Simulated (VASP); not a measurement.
Runs of VASP 6.6.1 on Sr. The structure is that of space group I4/mmm (No. 139), or close to it. The cells are those of the table. 

```csv
cell,cutoff (eV),gap on the mesh (eV),pressure (GPa)
"a = 4.207 Å, angles 112.8, 112.8, 103.0°, 1 atom",500,none,-1.0
"a = 4.259 Å, angles 107.4, 107.4, 113.7°, 1 atom",500,none,(a)
"a = 4.091 Å, angles 107.3, 107.3, 113.9°, 1 atom",500,none,-0.3
"a = 4.147 Å, angles 111.7, 111.7, 105.1°, 1 atom",520,none,-0.7
"a = 4.207 Å, angles 106.3, 106.3, 115.9°, 1 atom",500,none,-1.0
```

Alike in all rows: task single point; level PBEsol; potentials or basis VASP PAW PBE potentials, release 64 (Sr_sv); no spin polarisation; k mesh 14 × 14 × 14; smearing gaussian 0.15 eV.

Question: Fill in the values left out.

Answer: (a) -1.4.

Caveats: the PAW data sets were made with another functional, which shifts forces and pressure a little.

A k mesh can miss the band edges, and the runs leave out spin-orbit coupling on Sr.

A gap of «none» marks levels without a gap at the run's occupations.

Run times: 5 timed runs behind this (PBEsol single point) took 62 s to 1.7 min of wall time each (median 70 s), on one MPI rank of various AMD EPYC and Intel Xeon processors. Launch command: `mpirun -np 1 vasp_std > vasp.out`. The hosts were shared, so the times are rough.
